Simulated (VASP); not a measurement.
## Ni: single point with PBE

System: Ni, a slab with vacuum.

```xyz
3
Lattice="2.4900 0.0000 0.0000 -1.2450 2.1564 0.0000 0.0000 0.0000 17.0662" Properties=species:S:1:pos:R:3 pbc="T T T"
Ni    1.2405    2.1490    6.5310
Ni   -0.0166    1.4367    8.5078
Ni    1.2525    0.7201   10.5942
```

```
Program                : VASP 6.6.1
Task                   : single point
Functional             : PBE
Potentials or basis    : VASP PAW PBE potentials, release 64 (Ni)
Cutoff                 : 520 eV
k mesh                 : 5 × 5 × 1
Occupations            : fermi-dirac, width 0.03 eV
Spin                   : collinear spin, ferromagnetic start
Starting moments       : [0.8, 0.8, 0.8] μB
Dipole correction      : no
Further INCAR settings : ALGO = Normal; EDIFF = 1e-06; NBANDS = 26; NELMDL = -8
```

```
Largest force                                         : 0.485 eV/Å
Net moment                                            : 2.16 μB per cell
Site moments                                          : Ni +0.73, +0.79, +0.71 μB
Valence electrons inside the program's atomic spheres : Ni 9.20, 9.29, 9.15
```

Forces on the atoms (eV/Å):
```
Ni  -0.016  0.008 -0.002
Ni   0.035 -0.006  0.484
Ni  -0.018 -0.002 -0.481
```

Levels at points of the mesh, in eV from the Fermi level:
Spin up:
```tsv
k point	band 13	band 14	band 15	band 16	band 17	band 18	band 19	band 20
(0.00, 0.00, 0.00)	-1.35	-1.08	-0.96	-0.95	-0.72	-0.72	0.27	4.36
```
Spin down:
```csv
k point,band 11,band 12,band 13,band 14,band 15,band 16,band 17,band 18
"(0.00, 0.00, 0.00)",-1.38,-0.81,-0.67,-0.67,-0.26,-0.25,0.07,0.08
```

Run time: 4.6 min on 1 thread of AMD EPYC 7571 (shared host), peak memory 0.23 GiB.

Caveat: the k points lie up to 0.58 Å⁻¹ apart; there is no dipole correction, which matters where the two faces differ.
